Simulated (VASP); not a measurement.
Runs of VASP 6.6.1 on Br. The structure is that of space group Im-3m (No. 229), or close to it. The cells are those of the table. 

| task | cell | cutoff (eV) | gap on the mesh (eV) | pressure (GPa) |
| --- | --- | --- | --- | --- |
| electric field gradients | a = 3.283 Å, angles 109.5°, 1 atom | 400 | none | (a) |
| single point | a = 3.262 Å, angles 109.5°, 1 atom | 520 | none | 0.0 |
| electric field gradients | a = 3.240 Å, angles 109.5°, 1 atom | 400 | none | 0.6 |
| single point | a = 3.262 Å, angles 109.5°, 1 atom | 500 | none | 0.0 |
| relaxation of cell and atoms | relaxed from a = 2.436 Å, angles 109.5°, 1 atom | 600 | none | 0.0 |

Alike in all rows: level PBE; potentials or basis VASP PAW PBE potentials, release 64 (Br); no spin polarisation; k mesh 20 × 20 × 20; smearing fermi-dirac 0.05 eV.

Task: Fill in the values left out.

Result: (a) -0.6.

Caveats: an odd number of electrons without spin polarisation forces a metal; a magnetic or distorted state may lie lower.

A k mesh can miss the band edges, and the runs leave out spin-orbit coupling on Br.

A gap of «none» marks levels without a gap at the run's occupations.

Time and hardware: 5 timed runs behind this took 16 to 95 s of wall time each (median 26 s), on one MPI rank of Intel Xeon 8481C or Intel Xeon Platinum 8488C (Sapphire Rapids). Among them: PBE single point (2 runs), 16 to 29 s each; PBE cell relaxation, 95 s. Each time covers all that its run computed. The hosts were shared with other jobs, which can slow a run.
